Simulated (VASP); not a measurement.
# Mn (P6_3/mmc) in VASP: notebook

Mn is run at these levels: BLYP; tasks: single point.

Program: VASP 6.6.1. These are calculated values, not measurements. Logs are shortened: lines on timing, memory, paths and dates and some standing lists are left out, and cuts for length are marked.

### 1 The cell of the first run

The structure is hexagonal, space group P6_3/mmc (No. 194). The conventional cell has a = 2.517 Å, b = 2.517 Å, c = 4.053 Å, α = 90.00°, β = 90.00°, γ = 120.00°. Mn (site symmetry -6m2) has 12 Mn at 2.49 to 2.52 Å within 3.3 Å.

### 2 Single point, BLYP

The input, INCAR:

```
SYSTEM = Mn
  AGGAC = 1.0
  AGGAX = 1.0
  ALDAC = 0.0
  ALDAX = 1.0
  ALGO = Normal
  EDIFF = 1E-7
  ENCUT = 520
  GGA = B5
  ISIF = 2
  ISMEAR = -1
  LASPH = .True.
  LCHARG = .True.
  LELF = .True.
  LREAL = .False.
  LVHAR = .True.
  LWAVE = .False.
  NBANDS = 20
  NELM = 60
  PREC = Accurate
  SIGMA = 0.1
```

The input, KPOINTS:

```
k-points
0
Gamma
  16 16 9
  0 0 0
```

The input, POSCAR:

```
Mn
1.0
    2.5165361385      0.0000000000      0.0000000000
   -1.2582680692      2.1793842255      0.0000000000
    0.0000000000      0.0000000000      4.0526037082
Mn
2
Direct
    0.3333333333      0.6666666667      0.2500000000
    0.6666666667      0.3333333333      0.7500000000
```

Potentials or basis: VASP PAW PBE potentials, release 64 (Mn_pv).

Command:

```sh
$ cat potpaw_PBE.64/Mn_pv/POTCAR > POTCAR
$ mpirun -np 1 vasp_std > vasp.out
```

OUTCAR:

```text
SYSTEM = Mn
   EDIFF = 1E-7
   ENCUT = 520
   GGA = B5
   ISIF = 2
   ISMEAR = -1
   LASPH = .True.
   LREAL = .False.
   NELM = 60
   PREC = Accurate

 ion  position               nearest neighbor table
   1  0.333  0.667  0.250-   2 2.49   2 2.49   2 2.49   2 2.49   2 2.49   2 2.49
   2  0.667  0.333  0.750-   1 2.49   1 2.49   1 2.49   1 2.49   1 2.49   1 2.49

  LATTYP: Found a hexagonal cell.
 ALAT       =     2.5165361385
 C/A-ratio  =     1.6103896329

  Lattice vectors:

 A1 = (   2.5165361385,   0.0000000000,   0.0000000000)
 A2 = (  -1.2582680692,   2.1793842255,   0.0000000000)
 A3 = (   0.0000000000,   0.0000000000,   4.0526037082)

Analysis of symmetry for initial positions (statically):
=====================================================================
 Subroutine PRICEL returns:
 Original cell was already a primitive cell.

 Routine SETGRP: Setting up the symmetry group for a
 hexagonal supercell.

 Subroutine GETGRP returns: Found 24 space group operations
 (whereof 12 operations were pure point group operations)
 out of a pool of 24 trial point group operations.

The static configuration has the point symmetry D_3d.
 The point group associated with its full space group is D_6h.

Analysis of symmetry for dynamics (positions and initial velocities):
=====================================================================
 Subroutine PRICEL returns:
 Original cell was already a primitive cell.

 Routine SETGRP: Setting up the symmetry group for a
 hexagonal supercell.

 Subroutine GETGRP returns: Found 24 space group operations
 (whereof 12 operations were pure point group operations)
 out of a pool of 24 trial point group operations.

The dynamic configuration has the point symmetry D_3d.
 The point group associated with its full space group is D_6h.

 Subroutine INISYM returns: Found 24 space group operations
 (whereof 12 operations are pure point group operations),
 and found     1 'primitive' translations

----------------------------------------------------------------------------------------

                                     Primitive cell

  volume of cell :      22.2265

  direct lattice vectors                    reciprocal lattice vectors
     2.516536138  0.000000000  0.000000000     0.397371603  0.229422602  0.000000000
    -1.258268069  2.179384226  0.000000000     0.000000000  0.458845204  0.000000000
     0.000000000  0.000000000  4.052603708     0.000000000  0.000000000  0.246754944

  length of vectors
     2.516536138  2.516536138  4.052603708     0.458845204  0.458845204  0.246754944

  position of ions in fractional coordinates (direct lattice)
     0.333333333  0.666666667  0.250000000
     0.666666667  0.333333333  0.750000000

  ion indices of the primitive-cell ions
   primitive index   ion index
                 1           1
                 2           2

----------------------------------------------------------------------------------------

 KPOINTS: k-points

Automatic generation of k-mesh.
 Grid dimensions read from file:
 generate k-points for:   16   16    9

 Generating k-lattice:

  Cartesian coordinates                     Fractional coordinates (reciprocal lattice)
     0.024835725  0.014338913  0.000000000     0.062500000  0.000000000  0.000000000
     0.000000000  0.028677825  0.000000000     0.000000000  0.062500000  0.000000000
     0.000000000  0.000000000  0.027417216     0.000000000  0.000000000  0.111111111

  Length of vectors
     0.028677825  0.028677825  0.027417216

  Shift w.r.t. Gamma in fractional coordinates (k-lattice)
     0.000000000  0.000000000  0.000000000

 Subroutine IBZKPT returns following result:
 ===========================================

 Found    150 irreducible k-points:

 Following reciprocal coordinates:
            Coordinates               Weight
  0.000000  0.000000  0.000000      1.000000
  0.062500  0.000000  0.000000      6.000000
  0.125000  0.000000  0.000000      6.000000
  0.187500  0.000000  0.000000      6.000000
  0.250000  0.000000  0.000000      6.000000
  0.312500  0.000000  0.000000      6.000000
[... 16 lines left out ...]
  0.187500  0.187500  0.000000      6.000000
  0.250000  0.187500  0.000000     12.000000
 [... further k-points ...]
   k-points           NKPTS =    150   k-points in BZ     NKDIM =    150   number of bands    NBANDS=     20
   number of dos      NEDOS =    301   number of ions     NIONS =      2
   total plane-waves  NPLWV =  12000
   dimension x,y,z NGX =    20 NGY =   20 NGZ =   30
   dimension x,y,z NGXF=    40 NGYF=   40 NGZF=   60
   ions per type =               2
   NGX,Y,Z   is equivalent  to a cutoff of  13.21, 13.21, 12.31 a.u.
   NGXF,Y,Z  is equivalent  to a cutoff of  26.42, 26.42, 24.61 a.u.
 SYSTEM =  Mn
   PREC   = accura    normal or accurate (medium, high low for compatibility)
   ISTART =      0    job   : 0-new  1-cont  2-samecut
   ICHARG =      2    charge: 1-file 2-atom 10-const
   ISPIN  =      1    spin polarized calculation?
   LNONCOLLINEAR =      F non collinear calculations
   LSORBIT =      F    spin-orbit coupling
   LASPH  =      T    aspherical Exc in radial PAW
   ENCUT  =  520.0 eV  38.22 Ry    6.18 a.u.   4.68  4.68  7.54*2*pi/ulx,y,z
   NELM   =     60;   NELMIN=  2; NELMDL= -5     # of ELM steps
   EDIFF  = 0.1E-06   stopping-criterion for ELM
   LREAL  =      F    real-space projection
   EDIFFG = 0.1E-05   stopping-criterion for IOM
   NSW    =      0    number of steps for IOM
   IBRION =     -1    ionic relax: 0-MD 1-quasi-New 2-CG
   NFREE  =      0    steps in history (QN), initial steepest desc. (CG)
   ISIF   =      2    stress and relaxation
   ISYM   =      2    0-nonsym 1-usesym 2-fastsym
   POTIM  = 0.5000    time-step for ionic-motion
   TEBEG  =    0.0;   TEEND  =   0.0 temperature during run
   PSTRESS=    0.0 pullay stress
   NELECT =      26.0000    total number of electrons
   NUPDOWN=      -1.0000    fix difference up-down
   EMIN   =  10.00;   EMAX   =-10.00  energy-range for DOS
   EFERMI =   0.00;   METHOD = LEGACY
   ISMEAR =    -1;   SIGMA  =   0.10  broadening in eV -4-tet -1-fermi 0-gaus
   EFERMI_NEDOS =   21; number of points for ismear=-14 and -15
   IALGO  =     38    algorithm
   IMIX   =      4    mixing-type and parameters
     AMIX     =   0.40;   BMIX     =  1.00
     AMIX_MAG =   1.60;   BMIX_MAG =  1.00
  volume/ion in A,a.u.               =      11.11        75.00
  Fermi-wavevector in a.u.,A,eV,Ry     =   1.724946  3.259676 40.483315  2.975440
  Thomas-Fermi vector in A             =   2.800539
   LORBIT       =      0    0 simple, 1 ext, 2 COOP (PROOUT), +10 PAW based schemes
   GGA     = B5    functional components
   LHFCALC =     F    Hartree Fock is set to
   AEXX    =    0.0000 exact exchange contribution
   IVDW    =     0    specifies the selected vdW correction
   LEPSILON=     F    determine dielectric tensor
   LRPA    =     F    only Hartree local field effects (RPA)
 non-spin polarized calculation
  energy-cutoff  :      520.00
  volume of cell :       22.23
 maximum number of plane-waves:       612
 NGX is ok and might be reduce to    20
   NGX =  9   NGY =  9   NGZ = 15

 number of electron      26.0000026 magnetization

 Free energy of the ion-electron system (eV)
  ---------------------------------------------------
  ext. energy  EPLUGINS =         0.00000000
  ---------------------------------------------------
  free energy    TOTEN  =       -15.60183735 eV

  energy without entropy =      -15.50117221  energy(sigma->0) =      -15.55150478

 E-fermi :  10.3868     XC(G=0): -13.2328

 val. band max:       10.3845050220   @ k =   0.3125   0.1250   0.4444
 cond. band min:      10.3991047552   @ k =   0.1250   0.1250   0.2222
 fundamental gap:      0.0145997332
 Fermi energy:        10.3867558187

 k-point     1 :       0.0000    0.0000    0.0000
  band No.  band energies     occupation
      1     -37.6644      2.00000
      2     -37.0736      2.00000
      3     -37.0736      2.00000
      4     -36.9752      2.00000
      5     -36.9752      2.00000
      6     -36.9531      2.00000
[... 12 lines left out ...]
     19      19.4258      0.00000
     20      31.1657      0.00000

 k-point     2 :       0.0625    0.0000    0.0000
  band No.  band energies     occupation
      1     -37.6555      2.00000
      2     -37.0927      2.00000
      3     -37.0798      2.00000
      4     -36.9951      2.00000
      5     -36.9780      2.00000
      6     -36.9565      2.00000
[... 12 lines left out ...]
     19      19.4283      0.00000
     20      30.8650      0.00000

 k-point     3 :       0.1250    0.0000    0.0000
  band No.  band energies     occupation
      1     -37.6297      2.00000
      2     -37.1472      2.00000
      3     -37.0973      2.00000
      4     -37.0512      2.00000
      5     -36.9863      2.00000
      6     -36.9671      2.00000
[... 12 lines left out ...]
     19      19.4414      0.00000
     20      29.4214      0.00000

 k-point     4 :       0.1875    0.0000    0.0000
  band No.  band energies     occupation
      1     -37.5891      2.00000
      2     -37.2293      2.00000
      3     -37.1336      2.00000
      4     -37.1227      2.00000
      5     -36.9993      2.00000
      6     -36.9848      2.00000
[... 12 lines left out ...]
     19      19.4785      0.00000
     20      27.0847      0.00000

 k-point     5 :       0.2500    0.0000    0.0000
  band No.  band energies     occupation
      1     -37.5372      2.00000
      2     -37.3268      2.00000
      3     -37.2286      2.00000
      4     -37.1519      2.00000
      5     -37.0153      2.00000
      6     -37.0096      2.00000
[... 12 lines left out ...]
     19      19.5384      0.00000
     20      24.6596      0.00000
[... 353 lines left out ...]
      6     -37.1039      2.00000
[... 12 lines left out ...]
     19      21.5498      0.00000
     20      22.2309      0.00000

 k-point    22 :       0.4375    0.1250    0.0000
  band No.  band energies     occupation
      1     -37.5608      2.00000
      2     -37.4453      2.00000
      3     -37.3327      2.00000
      4     -37.2660      2.00000
      5     -37.1382      2.00000
      6     -37.1084      2.00000
[... 12 lines left out ...]
     19      22.3196      0.00000
     20      22.6870      0.00000

 k-point    23 :       0.1875    0.1875    0.0000
  band No.  band energies     occupation
      1     -37.4644      2.00000
      2     -37.3739      2.00000
      3     -37.3715      2.00000
      4     -37.1822      2.00000
      5     -37.0866      2.00000
      6     -37.0491      2.00000
[... 12 lines left out ...]
     19      19.8878      0.00000
     20      23.5568      0.00000

 k-point    24 :       0.2500    0.1875    0.0000
  band No.  band energies     occupation
      1     -37.4473      2.00000
      2     -37.4085      2.00000
      3     -37.4025      2.00000
      4     -37.2276      2.00000
      5     -37.1214      2.00000
      6     -37.0837      2.00000
[... 12 lines left out ...]
     19      20.0061      0.00000
     20      21.8883      0.00000

 [... further k-points ...]
[... 5 lines left out ...]
  --------------------------------------------------------------------------------------
  -------------------------------------------------------------------------------------
  Total        0.0180856      0.0180856      0.0022778      0.0000000      0.0000000      0.0000000
  in kB        1.3036866      1.3036866      0.1641953      0.0000000      0.0000000      0.0000000
  external PRESSURE =       0.9238561 kB  Pullay stress =       0.0000000 kB

 VOLUME and BASIS-vectors are now :
 -----------------------------------------------------------------------------
  energy-cutoff  :      520.00
  volume of cell :       22.23
      direct lattice vectors                 reciprocal lattice vectors
     2.516536138  0.000000000  0.000000000     0.397371603  0.229422602  0.000000000
    -1.258268069  2.179384226  0.000000000     0.000000000  0.458845204  0.000000000
     0.000000000  0.000000000  4.052603708     0.000000000  0.000000000  0.246754944

 POSITION                                       TOTAL-FORCE (eV/Angst)
 -----------------------------------------------------------------------------------
     -0.00000      1.45292      1.01315         0.000000     -0.000000      0.000000
      1.25827      0.72646      3.03945        -0.000000      0.000000      0.000000
 -----------------------------------------------------------------------------------
    total drift:                               -0.000000      0.000000     -0.000000

  FREE ENERGIE OF THE ION-ELECTRON SYSTEM (eV)
  ---------------------------------------------------
  free  energy   TOTEN  =       -15.6018373497 eV

  energy  without entropy=      -15.5011722101  energy(sigma->0) =      -15.55150478
```

Run time: 72 s. Hardware: 1 thread of AMD EPYC 7R13 (Zen 3), shared host; peak memory 0.14 GiB.

Results:

| Item | Value |
| --- | --- |
| Free energy | -15.6018 eV |
| Pressure | 0.1 GPa |
| Band gap on the k mesh | zero (band 13 reaches 11.30 eV, above the bottom of band 14 at 9.43 eV) |

Stress tensor (GPa, compression positive):
```
0.13 0.00 0.00
0.00 0.13 0.00
0.00 0.00 0.02
```

Caveat: the PAW data sets were made with another functional, which shifts forces and pressure a little; the run has no spin polarisation.

### 3 Single point, BLYP (volume scaled by 1.04)

The input, INCAR:

```
SYSTEM = Mn
PREC = Accurate ; ENCUT = 520
EDIFF = 1E-7 ; ISMEAR = -1
SIGMA = 0.1 ; LREAL = .False.
LASPH = .True. ; NELM = 100
ALGO = Normal ; ISIF = 2
LWAVE = .False. ; LCHARG = .False.
GGA = B5 ; ALDAX = 1.0
AGGAX = 1.0 ; AGGAC = 1.0
ALDAC = 0.0 ; NBANDS = 20
```

The input, KPOINTS:

```
regular mesh
0
Gamma
  16 16 9
  0 0 0
```

The input, POSCAR:

```
Mn
1.0
    2.5496522538      0.0000000000      0.0000000000
   -1.2748261269      2.2080636226      0.0000000000
    0.0000000000      0.0000000000      4.1059335569
Mn
2
Direct
    0.3333333333      0.6666666667      0.2500000000
    0.6666666667      0.3333333333      0.7500000000
```

Potentials or basis: VASP PAW PBE potentials, release 64 (Mn_pv).

Command:

```sh
$ cat potpaw_PBE.64/Mn_pv/POTCAR > POTCAR
$ mpirun -np 1 vasp_std > vasp.out
```

Wall time 81 s (1 thread of AMD EPYC 7R13 (Zen 3), shared host); peak memory 0.14 GiB.

It converged, with:

| Quantity | Value |
| --- | --- |
| Free energy | -15.5768 eV |
| Pressure | -8.9 GPa |
| Band gap on the k mesh | zero (band 13 reaches 10.72 eV, above the bottom of band 14 at 8.96 eV) |

Stress tensor (GPa, compression positive):
```
-8.83  0.00  0.00
 0.00 -8.83  0.00
 0.00  0.00 -9.08
```

Levels at points of the mesh, in eV from the Fermi level:
| k point | band 10 | band 11 | band 12 | band 13 | band 14 | band 15 | band 16 | band 17 |
| --- | --- | --- | --- | --- | --- | --- | --- | --- |
| (0.00, 0.00, 0.00) | -0.87 | -0.86 | -0.45 | -0.45 | 0.00 | 0.00 | 0.97 | 1.43 |
| (0.50, 0.00, 0.00) | -1.16 | -1.07 | -0.81 | -0.37 | 1.58 | 1.75 | 1.78 | 3.31 |

Caveat: the PAW data sets were made with another functional, which shifts forces and pressure a little; the run has no spin polarisation. Spin polarisation is off, so any magnetic state and its effect on volume and gap are missing.

### 4 Single point, BLYP (volume scaled by 1.08)

The input, INCAR:

```
  AGGAC = 1.0
  AGGAX = 1.0
  ALDAC = 0.0
  ALDAX = 1.0
  ALGO = Normal
  EDIFF = 1E-6
  ENCUT = 520
  GGA = B5
  ISIF = 2
  ISMEAR = -1
  LASPH = True
  LCHARG = False
  LREAL = False
  LWAVE = False
  NBANDS = 20
  NELM = 80
  PREC = Accurate
  SIGMA = 0.1
```

The input, KPOINTS:

```
k-points
0
Gamma
  16 16 9
```

The input, POSCAR:

```
Mn
1.0
    2.5819297595      0.0000000000      0.0000000000
   -1.2909648797      2.2360167625      0.0000000000
    0.0000000000      0.0000000000      4.1579129175
Mn
2
Direct
    0.3333333333      0.6666666667      0.2500000000
    0.6666666667      0.3333333333      0.7500000000
```

Command:

```sh
$ cat potpaw_PBE.64/Mn_pv/POTCAR > POTCAR
$ mpirun -np 1 vasp_std > vasp.out
```

It used 63 s of CPU time on 1 thread of AMD EPYC 7R13 Processor (Zen 3), with other jobs on the host.

Results (log left out):

- Free energy: -15.5070 eV
- Pressure: -16.2 GPa
- Band gap on the k mesh: zero (band 13 reaches 10.19 eV, above the bottom of band 14 at 8.52 eV)

Stress tensor (GPa, compression positive):
```
-16.02   0.00   0.00
  0.00 -16.02   0.00
  0.00   0.00 -16.41
```

Levels at points of the mesh, in eV from the Fermi level:
```
           k point  band 11  band 12  band 13  band 14  band 15  band 16
(0.00, 0.00, 0.00)    -0.81    -0.43    -0.43     0.00     0.00     0.93
(0.50, 0.00, 0.00)    -1.01    -0.77    -0.36     1.50     1.66     1.69
```

Caveat: the PAW data sets were made with another functional, which shifts forces and pressure a little; the run has no spin polarisation.

### 5 Single point, BLYP (volume scaled by 1.12)

The input, INCAR:

```
PREC = Accurate ; ENCUT = 520
EDIFF = 1E-6 ; ISMEAR = -1
SIGMA = 0.1 ; LREAL = False
LASPH = True ; NELM = 60
ALGO = Normal ; ISIF = 2
LWAVE = False ; LCHARG = False
GGA = B5 ; ALDAX = 1.0
AGGAX = 1.0 ; AGGAC = 1.0
ALDAC = 0.0 ; NBANDS = 20
```

The input, KPOINTS:

```
regular mesh
0
Gamma
  16 16 9
```

The input, POSCAR:

```
Mn
1.0
    2.6134198112      0.0000000000      0.0000000000
   -1.3067099056      2.2632879473      0.0000000000
    0.0000000000      0.0000000000      4.2086241704
Mn
2
Direct
    0.3333333333      0.6666666667      0.2500000000
    0.6666666667      0.3333333333      0.7500000000
```

Command:

```sh
$ cat potpaw_PBE.64/Mn_pv/POTCAR > POTCAR
$ mpirun -np 1 vasp_std > vasp.out
```

Run time: 1.7 min. Hardware: 1 thread of AMD EPYC 7R13 (Zen 3), shared host; peak memory 0.15 GiB.

It converged, with:

- Free energy: -15.4015 eV
- Pressure: -21.9 GPa
- Band gap on the k mesh: zero (band 13 reaches 9.69 eV, above the bottom of band 14 at 8.10 eV)

Stress tensor (GPa, compression positive):
```
-21.72   0.00   0.00
  0.00 -21.72   0.00
  0.00   0.00 -22.21
```

Levels at points of the mesh, in eV from the Fermi level:
```
           k point  band 11  band 12  band 13  band 14  band 15  band 16
(0.00, 0.00, 0.00)    -0.77    -0.41    -0.41     0.00     0.00     0.89
(0.50, 0.00, 0.00)    -0.96    -0.74    -0.34     1.42     1.57     1.60
```

Caveat: the PAW data sets were made with another functional, which shifts forces and pressure a little; the run has no spin polarisation. Spin polarisation is off, so any magnetic state and its effect on volume and gap are missing.

### 6 Overview

```tsv
cell	gap on the mesh (eV)	pressure (GPa)
a = 2.517, b = 2.517, c = 4.053 Å, angles 90.0, 90.0, 120.0°, 2 atoms	none	0.1
a = 2.550, b = 2.550, c = 4.106 Å, angles 90.0, 90.0, 120.0°, 2 atoms	none	-8.9
a = 2.582, b = 2.582, c = 4.158 Å, angles 90.0, 90.0, 120.0°, 2 atoms	none	-16.2
a = 2.613, b = 2.613, c = 4.209 Å, angles 90.0, 90.0, 120.0°, 2 atoms	none	-21.9
```

Alike in all rows: task single point; level BLYP; potentials or basis VASP PAW PBE potentials, release 64 (Mn_pv); no spin polarisation; k mesh 16 × 16 × 9; cutoff (eV) 520; smearing fermi-dirac 0.1 eV.

Caveats: the PAW data sets were made with another functional, which shifts forces and pressure a little; the run has no spin polarisation.

Absolute energies hang on the potentials; compare differences alone.
